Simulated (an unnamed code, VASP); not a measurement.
**Two plane-wave programs on AlP**

The input INCAR:

```
SYSTEM = AlP
PREC     = Accurate       ! precision mode
ENCUT    = 500            ! plane-wave cutoff, eV
EDIFF    = 1E-6           ! SCF threshold, eV
ISMEAR   = 0              ! smearing method
SIGMA    = 0.05           ! smearing width, eV
LREAL    = .False.        ! projectors in reciprocal space
LASPH    = .True.         ! aspherical terms in the spheres
NELM     = 120            ! most SCF steps
ALGO     = Normal         ! electronic algorithm
ISIF     = 2              ! what is computed and relaxed
LWAVE    = .False.        ! write WAVECAR
LCHARG   = .False.        ! write CHGCAR
GGA      = CA             ! functional
NBANDS   = 11             ! bands
GGA_COMPAT= .False.
```

Contents of KPOINTS:

```
Automatic mesh
0
Gamma
  10 10 10
  0 0 0
```

The input POSCAR:

```
AlP
1.0
    0.0000000000      2.6894881629      2.6894881629
    2.6894881629      0.0000000000      2.6894881629
    2.6894881629      2.6894881629      0.0000000000
Al P
1 1
Direct
    0.0000000000      0.0000000000      0.0000000000
    0.7500000000      0.7500000000      0.7500000000
```

Input for the unnamed code:

```yaml
crystal:
  lattice:
    - [0.0, 2.6894881629, 2.6894881629]
    - [2.6894881629, 0.0, 2.6894881629]
    - [2.6894881629, 2.6894881629, 0.0]
  atoms:
    - { symbol: Al, position: [0.0, 0.0, 0.0] }
    - { symbol: P, position: [0.75, 0.75, 0.75] }
basis:
  ecutwfc: 420
kpoints:
  mp_grid: { grid: [10, 10, 10] }
hamiltonian:
  xc: lda
  pseudopotentials: { kind: paw, paw: { folder: soft_1 } }
scf:
  occupations: { method: gaussian, width: 0.05 }
output:
  forces: true
  stress: true
  eigenvalues: true
```

Alike in both runs: task single point; functional LDA; k mesh 10 × 10 × 10; occupations gaussian, width 0.05 eV; no spin polarisation.

```csv
,VASP,unnamed code
version,VASP 6.6.1,unnamed code
potentials or method,"VASP PAW LDA potentials, release 64 (Al, P), cutoff 500 eV","scalar-relativistic, plane waves, PAW"
valence electrons in the cell,8,8
```

|  | VASP | unnamed code | unnamed code less VASP |
| --- | --- | --- | --- |
| gap on the k mesh at the Fermi level (eV) | 1.35 | 1.36 | +0.005 |
| least direct gap on the mesh (eV) | 3.50 | 3.49 | -0.016 |
| pressure (GPa) | 3.0 | 2.9 | -0.07 |

LDA's correlation is that of Perdew and Zunger in VASP and of Perdew and Wang (1992) in the unnamed code.

How long it took:

|  | unnamed code | VASP |
| --- | --- | --- |
| wall time | 1.6 s | not given |
| run on | 1 thread | 1 core |
| processor | Arm Neoverse V2 | Intel Xeon 6975P-C (Granite Rapids) |
| launch command | `dft run input.yaml --threads 1 --pin off --max-ram 2048MiB --backend cpu --events-out ev --progress --plain --runs-dir out` | `mpirun -np 1 vasp_std > vasp.out` |

Each run was timed once on a shared host, so it is rough. A run may also have computed things that aren't shown. The unnamed code was a development build.
